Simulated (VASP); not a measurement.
# Si (C2) in VASP: a series of runs, part 2 of 2

VASP 6.6.1.

### 4 Single point, PBE (atoms displaced along a vibrational mode, the cell strained)

INCAR reads:

```
SYSTEM = Si
ALGO = Normal
EDIFF = 1E-7
ENCUT = 520
GGA = PE
ISIF = 2
ISMEAR = 0
LASPH = .True.
LCHARG = .False.
LREAL = .False.
LWAVE = .False.
NBANDS = 26
NELM = 80
PREC = Accurate
SIGMA = 0.03
```

KPOINTS reads:

```
k-points
0
Gamma
  10 10 6
  0 0 0
```

POSCAR reads:

```
Si
1.0
    6.8787226371     -1.9109151862     -0.0337271026
    6.8787226371      1.9109151862     -0.0337271026
   -0.7735169406      0.0000000000      6.4667988959
Si
8
Direct
    0.0298360656      0.0814882674      0.8741221558
    0.9185117326      0.9701639344      0.1258778442
    0.5306181132      0.5878424582      0.6536328742
    0.4121575418      0.4693818868      0.3463671258
    0.2850964810      0.1406906372      0.0570686657
    0.8593093628      0.7149035190      0.9429313343
    0.7092611211      0.7447904181      0.5855965457
    0.2552095819      0.2907388789      0.4144034543
```

Potentials or basis: VASP PAW PBE potentials, release 64 (Si).

Run with:

```console
> cat potpaw_PBE.64/Si/POTCAR > POTCAR
> mpirun -np 1 vasp_std > vasp.out
```

OUTCAR:

```text
SYSTEM = Si
   EDIFF = 1E-7
   ENCUT = 520
   GGA = PE
   ISIF = 2
   ISMEAR = 0
   LASPH = .True.
   LREAL = .False.
   NELM = 80
   PREC = Accurate

 ion  position               nearest neighbor table
   1  0.030  0.081  0.874-   5 2.37   2 2.38   3 2.39   3 2.40
   2  0.919  0.970  0.126-   6 2.37   1 2.38   4 2.39   4 2.40
   3  0.531  0.588  0.654-   1 2.39   1 2.40   7 2.40   4 2.42
   4  0.412  0.469  0.346-   2 2.39   2 2.40   8 2.40   3 2.42
   5  0.285  0.141  0.057-   6 2.33   6 2.33   1 2.37   8 2.40
   6  0.859  0.715  0.943-   5 2.33   5 2.33   2 2.37   7 2.40
   7  0.709  0.745  0.586-   8 2.34   8 2.34   6 2.40   3 2.40
   8  0.255  0.291  0.414-   7 2.34   7 2.34   5 2.40   4 2.40

  LATTYP: Found a base centered monoclinic cell.
 ALAT       =    13.7576106407
 B/A-ratio  =     0.2777975386
 C/A-ratio  =     0.4734031462
 COS(beta)  =    -0.1236338856

  Lattice vectors:

 A1 = (   6.8787226371,  -1.9109151862,  -0.0337271026)
 A2 = (   6.8787226371,   1.9109151862,  -0.0337271026)
 A3 = (  -0.7735169406,   0.0000000000,   6.4667988959)

Analysis of symmetry for initial positions (statically):
=====================================================================
 Subroutine PRICEL returns:
 Original cell was already a primitive cell.

 Routine SETGRP: Setting up the symmetry group for a
 base centered monoclinic supercell.

 Subroutine GETGRP returns: Found  2 space group operations
 (whereof  2 operations were pure point group operations)
 out of a pool of  4 trial point group operations.

The static configuration has the point symmetry C_2 .

Analysis of symmetry for dynamics (positions and initial velocities):
=====================================================================
 Subroutine PRICEL returns:
 Original cell was already a primitive cell.

[... 135 lines left out ...]
   EFERMI_NEDOS =   21; number of points for ismear=-14 and -15
   IALGO  =     38    algorithm
   IMIX   =      4    mixing-type and parameters
     AMIX     =   0.40;   BMIX     =  1.00
     AMIX_MAG =   1.60;   BMIX_MAG =  1.00
  volume/ion in A,a.u.               =      21.24       143.32
  Fermi-wavevector in a.u.,A,eV,Ry     =   0.938398  1.773314 11.981156  0.880590
  Thomas-Fermi vector in A             =   2.065605
   LORBIT       =      0    0 simple, 1 ext, 2 COOP (PROOUT), +10 PAW based schemes
   GGA     = PE    functional components
   LHFCALC =     F    Hartree Fock is set to
   AEXX    =    0.0000 exact exchange contribution
   IVDW    =     0    specifies the selected vdW correction
   LEPSILON=     F    determine dielectric tensor
   LRPA    =     F    only Hartree local field effects (RPA)
 non-spin polarized calculation
 Gauss-broadening in eV      SIGMA  =   0.03
  energy-cutoff  :      520.00
  volume of cell :      169.91
 maximum number of plane-waves:      4598
 NGX is ok and might be reduce to    54

 number of electron      32.0000001 magnetization

 Free energy of the ion-electron system (eV)
  ---------------------------------------------------
  ext. energy  EPLUGINS =         0.00000000
  ---------------------------------------------------
  free energy    TOTEN  =       -42.67554201 eV

  energy without entropy =      -42.67554201  energy(sigma->0) =      -42.67554201

 E-fermi :   5.6251     XC(G=0):  -9.1110

 val. band max:        5.4835413392   @ k =   0.0000   0.0000   0.0000
 cond. band min:       6.0840862851   @ k =  -0.3000   0.2000   0.3333
 fundamental gap:      0.6005449459
 Fermi energy:         5.6250858534

 k-point     1 :       0.0000    0.0000    0.0000
  band No.  band energies     occupation
      1      -6.6223      2.00000
      2      -4.3297      2.00000
      3      -4.2354      2.00000
      4      -3.8219      2.00000
      5      -1.7358      2.00000
      6      -1.3053      2.00000
[... 685 lines left out ...]
     25       9.0194      0.00000
     26       9.1621      0.00000

 [... further k-points ...]
[... 5 lines left out ...]
  --------------------------------------------------------------------------------------
  -------------------------------------------------------------------------------------
  Total        0.7029544      1.0848004     -4.1562417      0.0000000      0.0000000     -0.2693642
  in kB        6.6286330     10.2293168    -39.1920155      0.0000000      0.0000000     -2.5400172
  external PRESSURE =      -7.4446886 kB  Pullay stress =       0.0000000 kB

 VOLUME and BASIS-vectors are now :
 -----------------------------------------------------------------------------
  energy-cutoff  :      520.00
  volume of cell :      169.91
      direct lattice vectors                 reciprocal lattice vectors
     6.878722637 -1.910915186 -0.033727103     0.072730569 -0.261654732  0.008699563
     6.878722637  1.910915186 -0.033727103     0.072730569  0.261654732  0.008699563
    -0.773516941  0.000000000  6.466798896     0.000758642  0.000000000  0.154726757

 POSITION                                       TOTAL-FORCE (eV/Angst)
 -----------------------------------------------------------------------------------
      0.08962      0.09870      5.64902         0.014768     -0.113618      0.076414
     12.89431      0.09870      0.75033        -0.014768     -0.113618     -0.076414
      7.18798      0.10935      4.18919        -0.154838     -0.099230      0.006178
      5.79594      0.10935      2.21015         0.154838     -0.099230     -0.006178
      2.88473     -0.27595      0.35469        -0.201789      0.352053      0.370158
     10.09920     -0.27595      6.04465         0.201789      0.352053     -0.370158
      9.54905      0.06789      3.73789         0.111408     -0.139204      0.425222
      3.43488      0.06789      2.66145        -0.111408     -0.139204     -0.425222
 -----------------------------------------------------------------------------------
    total drift:                                0.000000      0.000002      0.000000

  FREE ENERGIE OF THE ION-ELECTRON SYSTEM (eV)
  ---------------------------------------------------
  free  energy   TOTEN  =       -42.6755420140 eV

  energy  without entropy=      -42.6755420140  energy(sigma->0) =      -42.67554201
```

OSZICAR:

```text
N       E                     dE             d eps       ncg     rms          rms(c)
DAV:   1     0.654571965154E+02    0.65457E+02   -0.11815E+04  8944   0.100E+03
DAV:   2    -0.381654365749E+02   -0.10362E+03   -0.95397E+02 11314   0.146E+02
DAV:   3    -0.433832960174E+02   -0.52179E+01   -0.51323E+01 11790   0.301E+01
DAV:   4    -0.434831340242E+02   -0.99838E-01   -0.99544E-01 11462   0.521E+00
DAV:   5    -0.434857990483E+02   -0.26650E-02   -0.26623E-02 11668   0.812E-01    0.938E+00
DAV:   6    -0.428888111880E+02    0.59699E+00   -0.40595E-01 10814   0.287E+00    0.565E+00
DAV:   7    -0.426691419295E+02    0.21967E+00   -0.70052E-01 11182   0.340E+00    0.624E-01
DAV:   8    -0.426726501097E+02   -0.35082E-02   -0.84124E-02 10810   0.147E+00    0.453E-01
DAV:   9    -0.426743290780E+02   -0.16790E-02   -0.71149E-03 10932   0.397E-01    0.192E-01
DAV:  10    -0.426751656433E+02   -0.83657E-03   -0.12373E-03 10290   0.152E-01    0.746E-02
DAV:  11    -0.426755192861E+02   -0.35364E-03   -0.44945E-04 10686   0.975E-02    0.340E-02
DAV:  12    -0.426755350292E+02   -0.15743E-04   -0.62075E-05 11694   0.374E-02    0.102E-02
DAV:  13    -0.426755412063E+02   -0.61770E-05   -0.15476E-05 10008   0.172E-02    0.427E-03
DAV:  14    -0.426755416345E+02   -0.42823E-06   -0.52032E-07 12246   0.334E-03    0.188E-03
DAV:  15    -0.426755420358E+02   -0.40126E-06   -0.45134E-07  9562   0.298E-03    0.122E-03
DAV:  16    -0.426755420140E+02    0.21779E-07   -0.16115E-08  5576   0.669E-04
   1 F= -.42675542E+02 E0= -.42675542E+02  d E =-.606164E-14
```

It took 11 min on 1 thread of Intel Xeon 6975P-C (Granite Rapids), shared host; peak memory 0.69 GiB.

Results:

- Free energy: -42.6755 eV
- Pressure: -0.7 GPa
- Largest force: 0.549 eV/Å
- Band gap on the k mesh: 0.60 eV (least direct gap 1.01 eV)

Forces in eV/Å, atoms in the order of the input:
```
Si   0.015 -0.114  0.076
Si  -0.015 -0.114 -0.076
Si  -0.155 -0.099  0.006
Si   0.155 -0.099 -0.006
Si  -0.202  0.352  0.370
Si   0.202  0.352 -0.370
Si   0.111 -0.139  0.425
Si  -0.111 -0.139 -0.425
```

Levels at points of the mesh, in eV from the valence-band top:
| k point | band 12 | band 13 | band 14 | band 15 | band 16 | band 17 | band 18 | band 19 | band 20 | band 21 |
| --- | --- | --- | --- | --- | --- | --- | --- | --- | --- | --- |
| (0.00, 0.00, 0.00) | -1.05 | -1.04 | -0.82 | -0.51 | 0.00 | 1.01 | 1.59 | 1.73 | 1.94 | 1.99 |
| (0.50, 0.00, 0.00) | -3.16 | -2.91 | -2.78 | -2.14 | -1.78 | 0.72 | 1.52 | 1.78 | 2.53 | 2.94 |
| (0.50, 0.50, 0.00) | -1.69 | -1.22 | -1.07 | -1.03 | -0.43 | 0.78 | 1.12 | 1.99 | 2.34 | 2.43 |
| (0.00, 0.00, 0.50) | -2.05 | -1.41 | -1.38 | -0.96 | -0.74 | 1.09 | 1.26 | 1.81 | 2.38 | 2.64 |
| (0.50, 0.00, 0.50) | -3.12 | -2.32 | -2.08 | -1.78 | -1.43 | 0.75 | 1.12 | 1.32 | 1.44 | 2.34 |
| (0.50, 0.50, 0.50) | -2.19 | -2.06 | -1.63 | -1.00 | -0.89 | 0.63 | 1.17 | 1.42 | 2.18 | 2.87 |

Caveat: the cell differs from its parent crystal (atoms displaced along a vibrational mode, the cell strained).

### 5 Single point, PBE (atoms displaced along a vibrational mode, the cell strained)

INCAR reads:

```
PREC = Accurate ; ENCUT = 520
EDIFF = 1E-6 ; ISMEAR = 0
SIGMA = 0.03 ; LREAL = False
LASPH = True ; NELM = 60
ALGO = Normal ; ISIF = 2
LWAVE = False ; LCHARG = False
GGA = PE ; NBANDS = 26
```

KPOINTS reads:

```
regular mesh
0
Gamma
  10 10 6
```

POSCAR reads:

```
Si
1.0
    7.0339052071     -1.9559643326      0.0238396596
    7.0339052071      1.9559643326      0.0238396596
   -0.7382917970      0.0000000000      6.1723077119
Si
8
Direct
    0.0169230152      0.0944013178      0.8741221558
    0.9055986822      0.9830769848      0.1258778442
    0.5163120269      0.6021485445      0.6536328742
    0.3978514555      0.4836879731      0.3463671258
    0.3211979420      0.1045891762      0.0570686657
    0.8954108238      0.6788020580      0.9429313343
    0.7003787968      0.7536727424      0.5855965457
    0.2463272576      0.2996212032      0.4144034543
```

Potentials or basis: VASP PAW PBE potentials, release 64 (Si).

Run with:

```console
> cat potpaw_PBE.64/Si/POTCAR > POTCAR
> mpirun -np 1 vasp_std > vasp.out
```

OUTCAR:

```text
PREC = Accurate
   ENCUT = 520
   EDIFF = 1E-6
   ISMEAR = 0
   LREAL = False
   LASPH = True
   NELM = 60
   ISIF = 2
   GGA = PE

 ion  position               nearest neighbor table
   1  0.017  0.094  0.874-   2 2.34   3 2.38   3 2.41   5 2.44
   2  0.906  0.983  0.126-   1 2.34   4 2.38   4 2.41   6 2.44
   3  0.516  0.602  0.654-   1 2.38   4 2.39   1 2.41   7 2.45
   4  0.398  0.484  0.346-   2 2.38   3 2.39   2 2.41   8 2.45
   5  0.321  0.105  0.057-   8 2.34   6 2.36   6 2.36   1 2.44
   6  0.895  0.679  0.943-   7 2.34   5 2.36   5 2.36   2 2.44
   7  0.700  0.754  0.586-   6 2.34   8 2.35   8 2.35   3 2.45
   8  0.246  0.300  0.414-   5 2.34   7 2.35   7 2.35   4 2.45

  LATTYP: Found a base centered monoclinic cell.
 ALAT       =    14.0678912125
 B/A-ratio  =     0.2780749869
 C/A-ratio  =     0.4418790040
 COS(beta)  =    -0.1154010459

  Lattice vectors:

 A1 = (   7.0339052071,  -1.9559643326,   0.0238396596)
 A2 = (   7.0339052071,   1.9559643326,   0.0238396596)
 A3 = (  -0.7382917970,   0.0000000000,   6.1723077119)

Analysis of symmetry for initial positions (statically):
=====================================================================
 Subroutine PRICEL returns:
 Original cell was already a primitive cell.

 Routine SETGRP: Setting up the symmetry group for a
 base centered monoclinic supercell.

 Subroutine GETGRP returns: Found  2 space group operations
 (whereof  2 operations were pure point group operations)
 out of a pool of  4 trial point group operations.

The static configuration has the point symmetry C_2 .

Analysis of symmetry for dynamics (positions and initial velocities):
=====================================================================
 Subroutine PRICEL returns:
 Original cell was already a primitive cell.

 Routine SETGRP: Setting up the symmetry group for a
[... 135 lines left out ...]
   IALGO  =     38    algorithm
   IMIX   =      4    mixing-type and parameters
     AMIX     =   0.40;   BMIX     =  1.00
     AMIX_MAG =   1.60;   BMIX_MAG =  1.00
  volume/ion in A,a.u.               =      21.24       143.32
  Fermi-wavevector in a.u.,A,eV,Ry     =   0.938400  1.773318 11.981206  0.880594
  Thomas-Fermi vector in A             =   2.065607
   LORBIT       =      0    0 simple, 1 ext, 2 COOP (PROOUT), +10 PAW based schemes
   GGA     = PE    functional components
   LHFCALC =     F    Hartree Fock is set to
   AEXX    =    0.0000 exact exchange contribution
   IVDW    =     0    specifies the selected vdW correction
   LEPSILON=     F    determine dielectric tensor
   LRPA    =     F    only Hartree local field effects (RPA)
 non-spin polarized calculation
 Gauss-broadening in eV      SIGMA  =   0.03
  energy-cutoff  :      520.00
  volume of cell :      169.91
 maximum number of plane-waves:      4605
   NGX = 27   NGY = 27   NGZ = 23

 number of electron      31.9999998 magnetization

 Free energy of the ion-electron system (eV)
  ---------------------------------------------------
  ext. energy  EPLUGINS =         0.00000000
  ---------------------------------------------------
  free energy    TOTEN  =       -42.49419573 eV

  energy without entropy =      -42.49419573  energy(sigma->0) =      -42.49419573

 E-fermi :   5.7804     XC(G=0):  -9.1247

 val. band max:        5.6156336347   @ k =   0.0000   0.0000   0.0000
 cond. band min:       6.0825611663   @ k =   0.5000   0.5000   0.5000
 fundamental gap:      0.4669275316
 Fermi energy:         5.7803752810

 k-point     1 :       0.0000    0.0000    0.0000
  band No.  band energies     occupation
      1      -6.6124      2.00000
      2      -4.4944      2.00000
      3      -4.1258      2.00000
      4      -3.4672      2.00000
      5      -1.6680      2.00000
      6      -1.2520      2.00000
[... 685 lines left out ...]
     25       9.0724      0.00000
     26       9.2267      0.00000

 [... further k-points ...]
[... 5 lines left out ...]
  --------------------------------------------------------------------------------------
  -------------------------------------------------------------------------------------
  Total       -3.0800862     -2.5459158      1.4708230      0.0000000      0.0000000     -1.2195744
  in kB      -29.0444007    -24.0073142     13.8694733      0.0000000      0.0000000    -11.5002651
  external PRESSURE =     -13.0607472 kB  Pullay stress =       0.0000000 kB

 VOLUME and BASIS-vectors are now :
 -----------------------------------------------------------------------------
  energy-cutoff  :      520.00
  volume of cell :      169.91
      direct lattice vectors                 reciprocal lattice vectors
     7.033905207 -1.955964333  0.023839660     0.071055462 -0.255628383  0.008499198
     7.033905207  1.955964333  0.023839660     0.071055462  0.255628383  0.008499198
    -0.738291797  0.000000000  6.172307712    -0.000548883  0.000000000  0.161948304

 POSITION                                       TOTAL-FORCE (eV/Angst)
 -----------------------------------------------------------------------------------
      0.13769      0.15154      5.39800         0.517070     -0.274808      0.181999
     13.19183      0.15154      0.82198        -0.517070     -0.274808     -0.181999
      7.38457      0.16789      4.06109         0.230806     -0.208417     -0.055043
      5.94494      0.16789      2.15890        -0.230806     -0.208417      0.055043
      2.95281     -0.42368      0.36240        -0.362690      0.627976      0.053697
     10.37671     -0.42368      5.85759         0.362690      0.627976     -0.053697
      9.79532      0.10424      3.64915        -0.131431     -0.144751      0.098212
      3.53420      0.10424      2.57084         0.131431     -0.144751     -0.098212
 -----------------------------------------------------------------------------------
    total drift:                               -0.000000      0.000025     -0.000000

  FREE ENERGIE OF THE ION-ELECTRON SYSTEM (eV)
  ---------------------------------------------------
  free  energy   TOTEN  =       -42.4941957299 eV

  energy  without entropy=      -42.4941957299  energy(sigma->0) =      -42.49419573
```

OSZICAR:

```text
N       E                     dE             d eps       ncg     rms          rms(c)
DAV:   1     0.650962413410E+02    0.65096E+02   -0.11830E+04  8944   0.100E+03
DAV:   2    -0.378498024595E+02   -0.10295E+03   -0.94735E+02 11250   0.145E+02
DAV:   3    -0.431626732419E+02   -0.53129E+01   -0.52184E+01 11994   0.301E+01
DAV:   4    -0.432649437369E+02   -0.10227E+00   -0.10195E+00 11344   0.524E+00
DAV:   5    -0.432676486095E+02   -0.27049E-02   -0.27026E-02 11800   0.812E-01    0.925E+00
DAV:   6    -0.427038365482E+02    0.56381E+00   -0.35772E-01 11042   0.268E+00    0.556E+00
DAV:   7    -0.424878852426E+02    0.21595E+00   -0.66625E-01 11286   0.331E+00    0.563E-01
DAV:   8    -0.424915945392E+02   -0.37093E-02   -0.73541E-02 10892   0.138E+00    0.426E-01
DAV:   9    -0.424930655858E+02   -0.14710E-02   -0.60442E-03 11054   0.367E-01    0.192E-01
DAV:  10    -0.424938740560E+02   -0.80847E-03   -0.14018E-03 10162   0.161E-01    0.654E-02
DAV:  11    -0.424941629004E+02   -0.28884E-03   -0.35933E-04 11170   0.873E-02    0.360E-02
DAV:  12    -0.424941916552E+02   -0.28755E-04   -0.67612E-05 10882   0.389E-02    0.941E-03
DAV:  13    -0.424941948537E+02   -0.31985E-05   -0.14595E-05 10250   0.172E-02    0.363E-03
DAV:  14    -0.424941957299E+02   -0.87622E-06   -0.99715E-07  8584   0.490E-03
   1 F= -.42494196E+02 E0= -.42494196E+02  d E =-.225993E-17
```

It took 23 min on 1 thread of Intel Xeon 8259CL, shared host; peak memory 0.7 GiB.

What came out:

| Property | Result |
| --- | --- |
| Free energy | -42.4942 eV |
| Pressure | -1.3 GPa |
| Largest force | 0.727 eV/Å |
| Band gap on the k mesh | 0.47 eV (least direct gap 0.83 eV) |

Forces on the atoms (eV/Å):
```
Si   0.517 -0.275  0.182
Si  -0.517 -0.275 -0.182
Si   0.231 -0.208 -0.055
Si  -0.231 -0.208  0.055
Si  -0.363  0.628  0.054
Si   0.363  0.628 -0.054
Si  -0.131 -0.145  0.098
Si   0.131 -0.145 -0.098
```

Caveat: the cell differs from its parent crystal (atoms displaced along a vibrational mode, the cell strained). A k mesh can miss the band edges.

### 6 The runs side by side

| cell | gap on the mesh (eV) | pressure (GPa) | largest force (eV/Å) |
| --- | --- | --- | --- |
| a = 7.301, b = 7.301, c = 6.216 Å, angles 96.4, 96.4, 31.1°, 8 atoms, atomic positions A | 0.31 | -2.1 | 1.13 |
| a = 6.978, b = 6.978, c = 6.810 Å, angles 97.3, 97.3, 31.0°, 8 atoms, atomic positions B | 0.38 | 0.1 | 0.80 |
| a = 7.139, b = 7.139, c = 6.513 Å, angles 96.8, 96.8, 31.1°, 8 atoms, atomic positions C | 0.60 | -0.7 | 0.55 |
| a = 7.301, b = 7.301, c = 6.216 Å, angles 96.4, 96.4, 31.1°, 8 atoms, atomic positions D | 0.47 | -1.3 | 0.73 |

Alike in all rows: task single point; level PBE; potentials or basis VASP PAW PBE potentials, release 64 (Si); no spin polarisation; k mesh 10 × 10 × 6; cutoff (eV) 520; smearing gaussian 0.03 eV.

Caveats: forces of over 1 eV/Å act on the atoms, so gaps and moduli don't describe the material at rest (at least some runs); the stress differs along the axes, from -9 to 5 GPa (at least some runs).

Total energies depend on the potentials used, so only differences within one code and one set of settings carry meaning.
